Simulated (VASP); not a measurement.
The system is SiBN.

```
CELL_PARAMETERS angstrom
3.43286 0.00000 0.00000
-1.71643 2.97294 0.00000
0.00000 0.00000 3.42587
ATOMIC_POSITIONS crystal
Si 0.33333 0.66667 0.50000
B 0.00000 0.00000 0.50000
N 0.66667 0.33333 0.00000
```

The cell was generated, and may not be a known phase.

* Program: VASP 6.6.1
* Task: relaxation of cell and atoms
* Functional: PBE
* Potentials or basis: VASP PAW PBE potentials, release 64 (Si, B, N)
* Cutoff: 600 eV
* k mesh: 6 × 6 × 6
* Occupations: gaussian, width 0.1 eV
* Spin: collinear spin, ferromagnetic start
* Starting moments: [0.0, 0.0, 1.0] μB

At the start: pressure -8.4 GPa; volume 11.65 Å³/atom.

Question: How do energy, volume and symmetry change on relaxing?

Answer: Over 7 steps the energy falls by 49.2 meV/atom and the volume is 10.42 Å³/atom (-10.6 %); space group P-6m2 (No. 187, to 0.1 Å) before and after; moment 0.00 μB per cell.

Step by step:
```csv
step,energy change (eV),largest force (eV/Å),pressure (GPa),volume (Å³)
1,0.0000,0.0000,-8.45,34.96
2,-0.0934,0.0000,0.65,31.94
3,-0.0936,0.0000,1.25,31.80
4,-0.1402,0.0000,3.43,30.59
5,-0.1404,0.0000,3.30,30.65
6,-0.1448,0.0000,-1.96,31.64
7,-0.1476,0.0000,-0.01,31.26
```

Final structure:
```cif
data_structure
_symmetry_space_group_name_H-M 'P 1'
_symmetry_Int_Tables_number 1
_cell_length_a 3.3831
_cell_length_b 3.3831
_cell_length_c 3.1532
_cell_angle_alpha 90.000
_cell_angle_beta 90.000
_cell_angle_gamma 120.000
_cell_volume 31.26
loop_
_atom_site_label
_atom_site_type_symbol
_atom_site_fract_x
_atom_site_fract_y
_atom_site_fract_z
_atom_site_occupancy
Si1 Si 0.33333 0.66667 0.50000 1
B1 B 0.00000 0.00000 0.50000 1
N1 N 0.66667 0.33333 0.00000 1
```

Run time: a run of the PBE cell relaxation behind this (3 atoms in its input) took 3 min (wall time) on one MPI rank of Intel Xeon 8481C. Command: `mpirun -np 1 vasp_std > vasp.out`. The host was shared with other jobs, which can slow a run.
